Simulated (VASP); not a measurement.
# TePb (rocksalt type) (Fm-3m) in VASP: further runs

Runs on TePb (rocksalt type). Level: LDA. Tasks: density of states.

Program: VASP 6.6.1. These are calculated values, not measurements. Logs are shortened: lines on timing, memory, paths and dates and some standing lists are left out, and cuts for length are marked.

## (1) The cell of the first run

The structure is cubic, space group Fm-3m (No. 225). Conventional cell: a = 5.499 Å, b = 5.499 Å, c = 5.499 Å, α = 90.00°, β = 90.00°, γ = 90.00°. Pb (site symmetry m-3m) has 6 Te at 2.75 Å within 3.6 Å. Within 3.6 Å of Te (site symmetry m-3m) lie 6 Pb at 2.75 Å.

## (2) Density of states, LDA (volume scaled by 0.64)

POSCAR

```
TePb
1.0
    0.0000000000      2.7494555307      2.7494555307
    2.7494555307      0.0000000000      2.7494555307
    2.7494555307      2.7494555307      0.0000000000
Pb Te
1 1
Direct
    0.0000000000      0.0000000000      0.0000000000
    0.5000000000      0.5000000000      0.5000000000
```

INCAR.step1

```
ALGO = Normal ; EDIFF = 1E-6
ENCUT = 520 ; GGA = CA
ISIF = 2 ; ISMEAR = -1
LASPH = True ; LCHARG = True
LREAL = False ; LWAVE = False
NBANDS = 17 ; NELM = 100
PREC = Accurate ; SIGMA = 0.08
```

KPOINTS.step1

```
k-points
0
Gamma
  12 12 12
```

INCAR.step2

```
ALGO = Normal ; EDIFF = 1E-6
ENCUT = 520 ; GGA = CA
ICHARG = 11 ; ISIF = 2
ISMEAR = -5 ; LASPH = True
LCHARG = False ; LORBIT = 10
LREAL = False ; LWAVE = False
NBANDS = 17 ; NEDOS = 2001
NELM = 100 ; PREC = Accurate
SIGMA = 0.08
```

KPOINTS.step2

```
k-points
0
Gamma
  18 18 18
```

Potentials or basis: VASP PAW LDA potentials, release 64 (Pb_d, Te).

On the command line:

```
$ cat potpaw_LDA.64/Pb_d/POTCAR potpaw_LDA.64/Te/POTCAR > POTCAR
$ cp INCAR.step1 INCAR
$ cp KPOINTS.step1 KPOINTS
$ mpirun -np 1 vasp_std > vasp.out
$ cp INCAR.step2 INCAR
$ cp KPOINTS.step2 KPOINTS
$ mpirun -np 1 vasp_std > vasp.out
```

OUTCAR:

```text
EDIFF = 1E-6
   ENCUT = 520
   GGA = CA
   ICHARG = 11
   ISIF = 2
   ISMEAR = -5
   LASPH = True
   LORBIT = 10
   LREAL = False
   NELM = 100
   PREC = Accurate

 ion  position               nearest neighbor table
   1  0.000  0.000  0.000-   2 2.75   2 2.75   2 2.75   2 2.75   2 2.75   2 2.75
   2  0.500  0.500  0.500-   1 2.75   1 2.75   1 2.75   1 2.75   1 2.75   1 2.75

  LATTYP: Found a face centered cubic cell.
 ALAT       =     5.4989110614

  Lattice vectors:

 A1 = (   0.0000000000,   2.7494555307,   2.7494555307)
 A2 = (   2.7494555307,   0.0000000000,   2.7494555307)
 A3 = (   2.7494555307,   2.7494555307,   0.0000000000)

Analysis of symmetry for initial positions (statically):
=====================================================================
 Subroutine PRICEL returns:
 Original cell was already a primitive cell.

 Routine SETGRP: Setting up the symmetry group for a
 face centered cubic supercell.

 Subroutine GETGRP returns: Found 48 space group operations
 (whereof 48 operations were pure point group operations)
 out of a pool of 48 trial point group operations.

The static configuration has the point symmetry O_h .

Analysis of symmetry for dynamics (positions and initial velocities):
=====================================================================
 Subroutine PRICEL returns:
 Original cell was already a primitive cell.

 Routine SETGRP: Setting up the symmetry group for a
 face centered cubic supercell.

 Subroutine GETGRP returns: Found 48 space group operations
 (whereof 48 operations were pure point group operations)
 out of a pool of 48 trial point group operations.

The dynamic configuration has the point symmetry O_h .

 Subroutine INISYM returns: Found 48 space group operations
 (whereof 48 operations are pure point group operations),
 and found     1 'primitive' translations

----------------------------------------------------------------------------------------

                                     Primitive cell

  volume of cell :      41.5690

  direct lattice vectors                    reciprocal lattice vectors
     0.000000000  2.749455531  2.749455531    -0.181854187  0.181854187  0.181854187
     2.749455531  0.000000000  2.749455531     0.181854187 -0.181854187  0.181854187
     2.749455531  2.749455531  0.000000000     0.181854187  0.181854187 -0.181854187

  length of vectors
     3.888317301  3.888317301  3.888317301     0.314980691  0.314980691  0.314980691

  position of ions in fractional coordinates (direct lattice)
     0.000000000  0.000000000  0.000000000
     0.500000000  0.500000000  0.500000000

  ion indices of the primitive-cell ions
   primitive index   ion index
                 1           1
                 2           2

----------------------------------------------------------------------------------------

 KPOINTS: k-points

Automatic generation of k-mesh.
 Grid dimensions read from file:
 generate k-points for:   18   18   18

 Generating k-lattice:

  Cartesian coordinates                     Fractional coordinates (reciprocal lattice)
    -0.010103010  0.010103010  0.010103010     0.055555556  0.000000000  0.000000000
     0.010103010 -0.010103010  0.010103010     0.000000000  0.055555556  0.000000000
     0.010103010  0.010103010 -0.010103010     0.000000000  0.000000000  0.055555556

  Length of vectors
     0.017498927  0.017498927  0.017498927

  Shift w.r.t. Gamma in fractional coordinates (k-lattice)
     0.000000000  0.000000000  0.000000000

 TETIRR: Found    806 inequivalent tetrahedra from    34992

 Subroutine IBZKPT returns following result:
 ===========================================

 Found    195 irreducible k-points:

 Following reciprocal coordinates:
            Coordinates               Weight
  0.000000  0.000000  0.000000      1.000000
  0.055556  0.000000  0.000000      8.000000
  0.111111  0.000000  0.000000      8.000000
  0.166667  0.000000  0.000000      8.000000
  0.222222  0.000000  0.000000      8.000000
  0.277778  0.000000  0.000000      8.000000
[... 16 lines left out ...]
 -0.277778  0.055556  0.000000     24.000000
 -0.222222  0.055556  0.000000     24.000000
 [... further k-points ...]
   k-points           NKPTS =    195   k-points in BZ     NKDIM =    195   number of bands    NBANDS=     17
   number of dos      NEDOS =   2001   number of ions     NIONS =      2
   total plane-waves  NPLWV =  27000
   dimension x,y,z NGX =    30 NGY =   30 NGZ =   30
   dimension x,y,z NGXF=    60 NGYF=   60 NGZF=   60
   ions per type =               1   1
   NGX,Y,Z   is equivalent  to a cutoff of  12.83, 12.83, 12.83 a.u.
   NGXF,Y,Z  is equivalent  to a cutoff of  25.65, 25.65, 25.65 a.u.
 SYSTEM =  unknown system
   PREC   = accura    normal or accurate (medium, high low for compatibility)
   ISTART =      0    job   : 0-new  1-cont  2-samecut
   ICHARG =     11    charge: 1-file 2-atom 10-const
   ISPIN  =      1    spin polarized calculation?
[... 109 lines left out ...]
  band No.  band energies     occupation
      1      -5.0604      2.00000
      2      -5.0604      2.00000
      3      -4.9382      2.00000
      4      -4.8849      2.00000
      5      -4.8849      2.00000
      6      -3.2087      2.00000
[... 9 lines left out ...]
     16      19.1768      0.00000
     17      22.8359      0.00000

 k-point     6 :       0.2778    0.0000    0.0000
  band No.  band energies     occupation
      1      -5.0854      2.00000
      2      -5.0854      2.00000
      3      -4.9459      2.00000
      4      -4.8659      2.00000
      5      -4.8659      2.00000
      6      -2.7875      2.00000
[... 9 lines left out ...]
     16      19.7493      0.00000
     17      24.3849      0.00000

 k-point     7 :       0.3333    0.0000    0.0000
  band No.  band energies     occupation
      1      -5.1090      2.00000
      2      -5.1090      2.00000
      3      -4.9537      2.00000
      4      -4.8478      2.00000
      5      -4.8478      2.00000
      6      -2.2855      2.00000
[... 9 lines left out ...]
     16      20.4186      0.00000
     17      26.0346      0.00000

 k-point     8 :       0.3889    0.0000    0.0000
  band No.  band energies     occupation
      1      -5.1283      2.00000
      2      -5.1283      2.00000
      3      -4.9602      2.00000
      4      -4.8328      2.00000
      5      -4.8328      2.00000
      6      -1.7235      2.00000
[... 9 lines left out ...]
     16      21.1544      0.00000
     17      25.8940      0.00000
[... 203 lines left out ...]
      1      -5.1596      2.00000
      2      -5.1389      2.00000
      3      -4.9621      2.00000
      4      -4.8253      2.00000
      5      -4.8181      2.00000
      6      -0.8576      2.00000
[... 9 lines left out ...]
     16      23.1609      0.00000
     17      23.7393      0.00000

 k-point    20 :      -0.4444    0.0556    0.0000
  band No.  band energies     occupation
      1      -5.1528      2.00000
      2      -5.1424      2.00000
      3      -4.9616      2.00000
      4      -4.8241      2.00000
      5      -4.8217      2.00000
      6      -0.9635      2.00000
[... 9 lines left out ...]
     16      22.9745      0.00000
     17      23.9122      0.00000

 k-point    21 :      -0.3889    0.0556    0.0000
  band No.  band energies     occupation
      1      -5.1379      2.00000
      2      -5.1374      2.00000
      3      -4.9583      2.00000
      4      -4.8317      2.00000
      5      -4.8295      2.00000
      6      -1.4782      2.00000
[... 9 lines left out ...]
     16      22.4419      0.00000
     17      24.5746      0.00000

 k-point    22 :      -0.3333    0.0556    0.0000
  band No.  band energies     occupation
      1      -5.1245      2.00000
      2      -5.1163      2.00000
      3      -4.9528      2.00000
      4      -4.8466      2.00000
      5      -4.8408      2.00000
      6      -2.0511      2.00000
[... 9 lines left out ...]
     16      21.6387      0.00000
     17      25.7553      0.00000

 k-point    23 :      -0.2778    0.0556    0.0000
  band No.  band energies     occupation
      1      -5.1055      2.00000
      2      -5.0904      2.00000
      3      -4.9459      2.00000
      4      -4.8645      2.00000
      5      -4.8565      2.00000
      6      -2.5778      2.00000
[... 9 lines left out ...]
     16      20.8546      0.00000
     17      24.8456      0.00000

 k-point    24 :      -0.2222    0.0556    0.0000
  band No.  band energies     occupation
      1      -5.0827      2.00000
      2      -5.0635      2.00000
      3      -4.9390      2.00000
      4      -4.8829      2.00000
      5      -4.8744      2.00000
      6      -3.0288      2.00000
[... 9 lines left out ...]
     16      20.1531      0.00000
     17      23.3652      0.00000

 [... further k-points ...]

------------------------ aborting loop because EDIFF is reached ----------------------------------------

  FORCE on cell =-STRESS in cart. coord.  units (eV):
  Direction    XX          YY          ZZ          XY          YZ          ZX
  --------------------------------------------------------------------------------------
  -------------------------------------------------------------------------------------
  Total       15.5503820     15.5503820     15.5503820      0.0000000     -0.0000000      0.0000000
  in kB      599.3514334    599.3514334    599.3514334      0.0000000     -0.0000000      0.0000000
  external PRESSURE =     599.3514334 kB  Pullay stress =       0.0000000 kB

 VOLUME and BASIS-vectors are now :
 -----------------------------------------------------------------------------
  energy-cutoff  :      520.00
  volume of cell :       41.57
      direct lattice vectors                 reciprocal lattice vectors
     0.000000000  2.749455531  2.749455531    -0.181854187  0.181854187  0.181854187
     2.749455531  0.000000000  2.749455531     0.181854187 -0.181854187  0.181854187
     2.749455531  2.749455531  0.000000000     0.181854187  0.181854187 -0.181854187

 POSITION                                       TOTAL-FORCE (eV/Angst)
 -----------------------------------------------------------------------------------
      0.00000      0.00000      0.00000        -0.000000     -0.000000     -0.000000
      2.74946      2.74946      2.74946         0.000000      0.000000      0.000000
 -----------------------------------------------------------------------------------
    total drift:                               -0.000000      0.000000      0.000000

  FREE ENERGIE OF THE ION-ELECTRON SYSTEM (eV)
  ---------------------------------------------------
  free  energy   TOTEN  =        -5.8661110104 eV

  energy  without entropy=       -5.8661110104  energy(sigma->0) =       -5.86611101

 total charge

# of ion       s       p       d       tot
------------------------------------------
    1        1.427   1.092   9.906  12.424
    2        1.414   2.170   0.117   3.700
--------------------------------------------------
tot          2.841   3.262  10.022  16.125
```

It took 67 s on 1 thread of AMD EPYC 9R45 (Zen 5), shared host; peak memory 0.22 GiB.

What came out:

```yaml
Valence_electrons_inside_the_program's_atomic_spheres: Pb 12.42; Te 3.70
```

Caveat: the cell differs from its parent crystal (volume scaled by 0.64); spin-orbit coupling is left out, which moves the levels of the heavy elements; tetrahedron occupations give inexact forces and stress in metals.

## (3) Density of states, LDA (volume scaled by 0.94)

POSCAR

```
TePb
1.0
    0.0000000000      3.1253308082      3.1253308082
    3.1253308082      0.0000000000      3.1253308082
    3.1253308082      3.1253308082      0.0000000000
Pb Te
1 1
Direct
    0.0000000000      0.0000000000      0.0000000000
    0.5000000000      0.5000000000      0.5000000000
```

INCAR.step1

```
PREC     = Accurate       # precision mode
ENCUT    = 520            # plane-wave cutoff, eV
EDIFF    = 1E-7           # SCF threshold, eV
ISMEAR   = -1             # smearing method
SIGMA    = 0.08           # smearing width, eV
LREAL    = False          # projectors in reciprocal space
LASPH    = True           # aspherical terms in the spheres
NELM     = 60             # most SCF steps
ALGO     = Normal         # electronic algorithm
ISIF     = 2              # what is computed and relaxed
LWAVE    = False          # write WAVECAR
LCHARG   = True           # write CHGCAR
NBANDS   = 17             # bands
```

KPOINTS.step1

```
Automatic mesh
0
Gamma
  12 12 12
```

INCAR.step2

```
PREC     = Accurate       # precision mode
ENCUT    = 520            # plane-wave cutoff, eV
EDIFF    = 1E-7           # SCF threshold, eV
ISMEAR   = -5             # smearing method
SIGMA    = 0.08           # smearing width, eV
LREAL    = False          # projectors in reciprocal space
LASPH    = True           # aspherical terms in the spheres
NELM     = 60             # most SCF steps
ALGO     = Normal         # electronic algorithm
ISIF     = 2              # what is computed and relaxed
LWAVE    = False          # write WAVECAR
LCHARG   = False          # write CHGCAR
LORBIT   = 10             # projections on sites
NBANDS   = 17             # bands
NEDOS    = 2001           # points of the DOS
ICHARG   = 11             # starting density
```

KPOINTS.step2

```
Automatic mesh
0
Gamma
  18 18 18
```

Potentials or basis: VASP PAW LDA potentials, release 64 (Pb_d, Te).

On the command line:

```
$ cat potpaw_LDA.64/Pb_d/POTCAR potpaw_LDA.64/Te/POTCAR > POTCAR
$ cp INCAR.step1 INCAR
$ cp KPOINTS.step1 KPOINTS
$ mpirun -np 1 vasp_std > vasp.out
$ cp INCAR.step2 INCAR
$ cp KPOINTS.step2 KPOINTS
$ mpirun -np 1 vasp_std > vasp.out
```

Wall time 1.9 min (1 thread of AMD EPYC 9R45 (Zen 5), shared host); peak memory 0.29 GiB.

It converged, with:

```yaml
Valence_electrons_inside_the_program's_atomic_spheres: Pb 11.95; Te 3.44
```

Levels at points of the mesh, in eV from the valence-band top:
```tsv
k point	band 7	band 8	band 9	band 10	band 11	band 12	band 13	band 14
(0.00, 0.00, 0.00)	-5.44	-1.78	-1.78	-1.78	4.05	4.05	4.05	5.51
(0.50, 0.00, 0.00)	-9.26	-1.23	-1.23	0.00	0.40	0.90	0.90	8.38
(0.50, 0.50, 0.00)	-7.56	-5.38	-3.45	-3.45	2.77	5.72	5.72	7.16
```

Caveat: the cell differs from its parent crystal (volume scaled by 0.94); spin-orbit coupling is left out, which moves the levels of the heavy elements.

## (4) Density of states, LDA

This run uses another cell than the first one, of 32.48 Å³/atom, 1.563 times its volume.

POSCAR

```
TePb
1.0
    0.0000000000      3.1904605225      3.1904605225
    3.1904605225      0.0000000000      3.1904605225
    3.1904605225      3.1904605225      0.0000000000
Pb Te
1 1
Direct
    0.0000000000      0.0000000000      0.0000000000
    0.5000000000      0.5000000000      0.5000000000
```

INCAR.step1

```
SYSTEM = TePb
  PREC = Accurate
  ENCUT = 520
  EDIFF = 1E-6
  ISMEAR = -1
  SIGMA = 0.08
  LREAL = .False.
  LASPH = .True.
  NELM = 100
  ALGO = Normal
  ISIF = 2
  LWAVE = .False.
  LCHARG = .True.
  NBANDS = 17
```

KPOINTS.step1

```
Automatic mesh
0
Gamma
  12 12 12
  0 0 0
```

INCAR.step2

```
SYSTEM = TePb
  PREC = Accurate
  ENCUT = 520
  EDIFF = 1E-6
  ISMEAR = -5
  SIGMA = 0.08
  LREAL = .False.
  LASPH = .True.
  NELM = 100
  ALGO = Normal
  ISIF = 2
  LWAVE = .False.
  LCHARG = .False.
  LORBIT = 10
  NBANDS = 17
  NEDOS = 2001
  ICHARG = 11
```

KPOINTS.step2

```
Automatic mesh
0
Gamma
  18 18 18
  0 0 0
```

On the command line:

```
$ cat potpaw_LDA.64/Pb_d/POTCAR potpaw_LDA.64/Te/POTCAR > POTCAR
$ cp INCAR.step1 INCAR
$ cp KPOINTS.step1 KPOINTS
$ mpirun -np 1 vasp_std > vasp.out
$ cp INCAR.step2 INCAR
$ cp KPOINTS.step2 KPOINTS
$ mpirun -np 1 vasp_std > vasp.out
```

Wall time 2 min (1 thread of AMD EPYC 9R45 (Zen 5), shared host); peak memory 0.3 GiB.

It converged, with:

| Item | Value |
| --- | --- |
| Valence electrons inside the program's atomic spheres | Pb 11.91; Te 3.41 |

Levels at points of the mesh, in eV from the valence-band top:
```
           k point  band 6  band 7  band 8  band 9  band 10  band 11  band 12  band 13  band 14  band 15
(0.00, 0.00, 0.00)  -12.39   -5.58   -1.50   -1.50    -1.50     4.02     4.02     4.02     5.69     5.69
(0.50, 0.00, 0.00)  -10.85   -8.85   -1.00   -1.00     0.00     0.55     1.10     1.10     8.33     9.20
(0.50, 0.50, 0.00)  -10.56   -7.42   -4.83   -3.04    -3.04     3.08     5.52     5.52     6.82    10.17
```

Caveat: spin-orbit coupling is left out, which moves the levels of the heavy elements.

## (5) Density of states, LDA

This run uses another cell than the first one, of 32.48 Å³/atom, 1.563 times its volume.

POSCAR is that of step 4.

INCAR.step1

```
PREC = Accurate ; ENCUT = 520
EDIFF = 1E-7 ; ISMEAR = -1
SIGMA = 0.08 ; LREAL = False
LASPH = True ; NELM = 60
ALGO = Normal ; ISIF = 2
LWAVE = False ; LCHARG = True
NBANDS = 17
```

KPOINTS.step1

```
Automatic mesh
0
Gamma
  12 12 12
```

INCAR.step2

```
PREC = Accurate ; ENCUT = 520
EDIFF = 1E-7 ; ISMEAR = -5
SIGMA = 0.08 ; LREAL = False
LASPH = True ; NELM = 60
ALGO = Normal ; ISIF = 2
LWAVE = False ; LCHARG = False
LORBIT = 11 ; NBANDS = 17
NEDOS = 2001 ; ICHARG = 11
```

KPOINTS.step2

```
Automatic mesh
0
Gamma
  18 18 18
```

On the command line:

```
$ cat potpaw_LDA.64/Pb_d/POTCAR potpaw_LDA.64/Te/POTCAR > POTCAR
$ cp INCAR.step1 INCAR
$ cp KPOINTS.step1 KPOINTS
$ mpirun -np 1 vasp_std > vasp.out
$ cp INCAR.step2 INCAR
$ cp KPOINTS.step2 KPOINTS
$ mpirun -np 1 vasp_std > vasp.out
```

Run time: 2.1 min. Hardware: 1 thread of AMD EPYC 9R45 (Zen 5), shared host; peak memory 0.3 GiB.

Results (log left out):

```yaml
Valence_electrons_inside_the_program's_atomic_spheres: Pb 11.91; Te 3.41
```

Levels at points of the mesh, in eV from the valence-band top:
```csv
k point,band 7,band 8,band 9,band 10,band 11,band 12,band 13,band 14
"(0.00, 0.00, 0.00)",-5.58,-1.50,-1.50,-1.50,4.02,4.02,4.02,5.69
"(0.50, 0.00, 0.00)",-8.85,-1.00,-1.00,0.00,0.55,1.10,1.10,8.33
"(0.50, 0.50, 0.00)",-7.42,-4.83,-3.04,-3.04,3.08,5.52,5.52,6.82
```

Caveat: spin-orbit coupling is left out, which moves the levels of the heavy elements.
